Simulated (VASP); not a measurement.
# Be3Se2S (I4/mmm) in VASP: further runs, part 2 of 2

VASP 6.6.1. The steps go on from the part before.

**3. Single point, PBE**

This run uses another cell than the first one, of 16.45 Å³/atom.

File INCAR:

```
SYSTEM = Be3Se2S
PREC = Accurate
ENCUT = 600
EDIFF = 1E-6
ISMEAR = 0
SIGMA = 0.15
LREAL = .False.
LASPH = .True.
NELM = 120
ALGO = Normal
ISIF = 2
LWAVE = .False.
LCHARG = .False.
GGA = PE
NBANDS = 21
GGA_COMPAT = .False.
```

File KPOINTS:

```
Automatic mesh
0
Gamma
  3 3 3
  0 0 0
```

File POSCAR:

```
Be3Se2S
1.0
   -2.4215458057      2.4215458057      4.2080897208
    2.4215458057     -2.4215458057      4.2080897208
    2.4215458057      2.4215458057     -4.2080897208
Be Se S
3 2 1
Direct
    0.7350680077      0.7350680077      0.0000000000
    0.2649319923      0.2649319923      0.0000000000
    0.0000000000      0.0000000000      0.0000000000
    0.7500000000      0.2500000000      0.5000000000
    0.2500000000      0.7500000000      0.5000000000
    0.5000000000      0.5000000000      0.0000000000
```

Potentials or basis: VASP PAW PBE potentials, release 64 (Be, Se, S).

On the command line:

```bash
> cat potpaw_PBE.64/Be/POTCAR potpaw_PBE.64/Se/POTCAR potpaw_PBE.64/S/POTCAR > POTCAR
> mpirun -np 1 vasp_std > vasp.out
```

OUTCAR:

```text
SYSTEM = Be3Se2S
   PREC = Accurate
   ENCUT = 600
   EDIFF = 1E-6
   ISMEAR = 0
   LREAL = .False.
   LASPH = .True.
   NELM = 120
   ISIF = 2
   GGA = PE

 ion  position               nearest neighbor table
   1  0.735  0.735  0.000-   6 1.98   3 2.23   5 2.42   4 2.42   4 2.42   5 2.42
   2  0.265  0.265  0.000-   6 1.98   3 2.23   5 2.42   4 2.42   5 2.42   4 2.42
   3  0.000  0.000  0.000-   1 2.23   2 2.23
   4  0.750  0.250  0.500-   2 2.42   1 2.42   2 2.42   1 2.42
   5  0.250  0.750  0.500-   2 2.42   1 2.42   2 2.42   1 2.42
   6  0.500  0.500  0.000-   1 1.98   2 1.98

  LATTYP: Found a body centered tetragonal cell.
 ALAT       =     4.8430916114
 C/A-ratio  =     1.7377700273

  Lattice vectors:

 A1 = (  -2.4215458057,   2.4215458057,   4.2080897208)
 A2 = (   2.4215458057,  -2.4215458057,   4.2080897208)
 A3 = (   2.4215458057,   2.4215458057,  -4.2080897208)

Analysis of symmetry for initial positions (statically):
=====================================================================
 Subroutine PRICEL returns:
 Original cell was already a primitive cell.

 Routine SETGRP: Setting up the symmetry group for a
 body centered tetragonal supercell.

 Subroutine GETGRP returns: Found 16 space group operations
 (whereof 16 operations were pure point group operations)
 out of a pool of 16 trial point group operations.

The static configuration has the point symmetry D_4h.

Analysis of symmetry for dynamics (positions and initial velocities):
=====================================================================
 Subroutine PRICEL returns:
 Original cell was already a primitive cell.

 Routine SETGRP: Setting up the symmetry group for a
 body centered tetragonal supercell.

 Subroutine GETGRP returns: Found 16 space group operations
 (whereof 16 operations were pure point group operations)
 out of a pool of 16 trial point group operations.
[... 110 lines left out ...]
     AMIX_MAG =   1.60;   BMIX_MAG =  1.00
  volume/ion in A,a.u.               =      16.45       111.01
  Fermi-wavevector in a.u.,A,eV,Ry     =   1.021806  1.930933 14.205674  1.044088
  Thomas-Fermi vector in A             =   2.155451
   LORBIT       =      0    0 simple, 1 ext, 2 COOP (PROOUT), +10 PAW based schemes
   GGA     = PE    functional components
   LHFCALC =     F    Hartree Fock is set to
   AEXX    =    0.0000 exact exchange contribution
   IVDW    =     0    specifies the selected vdW correction
   LEPSILON=     F    determine dielectric tensor
   LRPA    =     F    only Hartree local field effects (RPA)
 non-spin polarized calculation
 Gauss-broadening in eV      SIGMA  =   0.15
  energy-cutoff  :      600.00
  volume of cell :       98.70
 maximum number of plane-waves:      3337
 NGX is ok and might be reduce to    48

 number of electron      24.0000000 magnetization

 Free energy of the ion-electron system (eV)
  ---------------------------------------------------
  ext. energy  EPLUGINS =         0.00000000
  ---------------------------------------------------
  free energy    TOTEN  =       -20.37773828 eV

  energy without entropy =      -20.32263991  energy(sigma->0) =      -20.35018909

 E-fermi :   4.3420     XC(G=0):  -9.6826

 val. band max:        4.2972831213   @ k =   0.3333   0.3333  -0.0000
 cond. band min:       4.3729842429   @ k =   0.3333   0.0000  -0.0000
 fundamental gap:      0.0757011217
 Fermi energy:         4.3419881418

 k-point     1 :       0.0000    0.0000    0.0000
  band No.  band energies     occupation
      1     -10.3430      2.00000
      2      -7.6716      2.00000
      3      -7.3153      2.00000
      4      -1.4654      2.00000
      5      -0.9265      2.00000
      6      -0.9265      2.00000
[... 133 lines left out ...]
     20      11.5043      0.00000
     21      11.5074      0.00000

------------------------ aborting loop because EDIFF is reached ----------------------------------------

  FORCE on cell =-STRESS in cart. coord.  units (eV):
  Direction    XX          YY          ZZ          XY          YZ          ZX
  --------------------------------------------------------------------------------------
  -------------------------------------------------------------------------------------
  Total        0.0072607      0.0072607     -0.0514280      0.0000000     -0.0000000      0.0000000
  in kB        0.1178575      0.1178575     -0.8347955      0.0000000     -0.0000000      0.0000000
  external PRESSURE =      -0.1996935 kB  Pullay stress =       0.0000000 kB

 VOLUME and BASIS-vectors are now :
 -----------------------------------------------------------------------------
  energy-cutoff  :      600.00
  volume of cell :       98.70
      direct lattice vectors                 reciprocal lattice vectors
    -2.421545806  2.421545806  4.208089721     0.000000000  0.206479679  0.118818759
     2.421545806 -2.421545806  4.208089721     0.206479679  0.000000000  0.118818759
     2.421545806  2.421545806 -4.208089721     0.206479679  0.206479679  0.000000000

 POSITION                                       TOTAL-FORCE (eV/Angst)
 -----------------------------------------------------------------------------------
      0.00000      0.00000      6.18646         0.000000      0.000000     -0.012027
      0.00000      0.00000      2.22972         0.000000      0.000000      0.012027
      0.00000      0.00000      0.00000        -0.000000     -0.000000      0.000000
      0.00000      2.42155      2.10404        -0.000000     -0.000000      0.000000
      2.42155      0.00000      2.10404        -0.000000     -0.000000      0.000000
      0.00000      0.00000      4.20809        -0.000000     -0.000000      0.000000
 -----------------------------------------------------------------------------------
    total drift:                                0.000000     -0.000000      0.000000

  FREE ENERGIE OF THE ION-ELECTRON SYSTEM (eV)
  ---------------------------------------------------
  free  energy   TOTEN  =       -20.3777382846 eV

  energy  without entropy=      -20.3226399053  energy(sigma->0) =      -20.35018909
```

It took 21 s on 1 thread of Intel Xeon 8481C, shared host; peak memory 0.31 GiB.

Results:

```
Free energy            : -20.3777 eV
Pressure               : 0.0 GPa
Largest force          : 0.012 eV/Å
Band gap on the k mesh : zero (bands 12 and 13 overlap by 1.49 eV)
```

Forces in eV/Å, atoms in the order of the input:
```
Be   0.000  0.000 -0.012
Be   0.000  0.000  0.012
Be   0.000  0.000  0.000
Se   0.000  0.000  0.000
Se   0.000  0.000  0.000
S    0.000  0.000  0.000
```

Caveat: the k points lie up to 0.50 Å⁻¹ apart, too coarse for converged energies and pressures of a metal.

The gap in the log of VASP goes by the Fermi energy; the results here count the filled bands.